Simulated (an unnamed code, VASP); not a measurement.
## Two plane-wave programs on MgO

Contents of POSCAR:

```
MgO
1.0
    0.0000000000      2.1351500000      2.1351500000
    2.1351500000      0.0000000000      2.1351500000
    2.1351500000      2.1351500000      0.0000000000
Mg O
1 1
Direct
    0.0000000000      0.0000000000      0.0000000000
    0.5000000000      0.5000000000      0.5289777502
```

INCAR.step1

```
PREC = Accurate
ENCUT = 920
ISMEAR = 0
SIGMA = 0.05
LREAL = False
LASPH = True
NELM = 120
NBANDS = 15
GGA = PE
ALGO = Normal
EDIFF = 1E-5
LWAVE = True
LCHARG = False
GGA_COMPAT = False
```

INCAR.step2

```
PREC = Accurate
ENCUT = 920
EDIFF = 1E-6
ISMEAR = 0
SIGMA = 0.05
LREAL = False
LASPH = True
NELM = 120
ALGO = Normal
ISIF = 2
LWAVE = False
LCHARG = False
METAGGA = R2SCAN
LMIXTAU = True
NBANDS = 15
ISTART = 1
GGA_COMPAT = False
```

File KPOINTS:

```
regular mesh
0
Gamma
  10 10 10
```

Input for the unnamed code:

```yaml
crystal:
  lattice:
    - [0.0, 2.13515, 2.13515]
    - [2.13515, 0.0, 2.13515]
    - [2.13515, 2.13515, 0.0]
  atoms:
    - { symbol: Mg, position: [0.0, 0.0, 0.0] }
    - { symbol: O, position: [0.5, 0.5, 0.5289777502] }
basis:
  ecutwfc: 500
kpoints:
  mp_grid: { grid: [10, 10, 10] }
hamiltonian:
  xc: r2scan
scf:
  occupations: { method: gaussian, width: 0.05 }
output:
  forces: true
  stress: true
  eigenvalues: true
```

Change from the starting cell: all O atoms moved +0.087 Å, as atom 2 along Cartesian [1 1 0].

Alike in both runs: task single point; functional r2SCAN; k mesh 10 × 10 × 10; occupations gaussian, width 0.05 eV; no spin polarisation.

|  | VASP | unnamed code |
| --- | --- | --- |
| version | VASP 6.6.1 | unnamed code |
| potentials or method | VASP PAW PBE potentials, release 64 (Mg_sv, O) | scalar-relativistic, plane waves, PAW |
| plane-wave cutoff (eV) | 920 | 500 |
| valence electrons in the cell | 16 | 16 |

VASP gave:

```
gap on the k mesh at the Fermi level (eV)                     : 5.24
least direct gap on the mesh (eV)                             : 5.24
pressure (GPa)                                                : -5.8
traceless stress, the component that is largest in VASP (GPa) : -0.79
rms of the force components (eV/Å)                            : 0.240
```

Q: What did the unnamed code give for the same quantities?

A: gap on the k mesh at the Fermi level (eV): 5.22; least direct gap on the mesh (eV): 5.22; pressure (GPa): -6.4; traceless stress, the component that is largest in VASP (GPa): -0.78; rms of the force components (eV/Å): 0.229.

VASP's potentials were made for PBE, not for r2SCAN. Atom by atom the forces differ by 0.011 eV/Å (rms over components). With one functional, cell and mesh, what is left measures potentials, basis and numerics.

Run times:

|  | unnamed code | VASP |
| --- | --- | --- |
| wall time | 14 s | not given |
| run on | 1 thread | 1 core |
| processor | Intel Xeon at 2.5 GHz (Skylake/Cascade Lake) | AMD EPYC 7R43 (Zen 3) |
| launch command | `dft run input.yaml --threads 1 --pin off --max-ram 2560MiB --backend cpu --events-out ev --progress --plain --runs-dir out` | `mpirun -np 1 vasp_std > vasp.out` |

Each time is that of a single run on a host shared with other jobs, which can slow it. A run may also have computed things that aren't shown. The unnamed code was a development build.
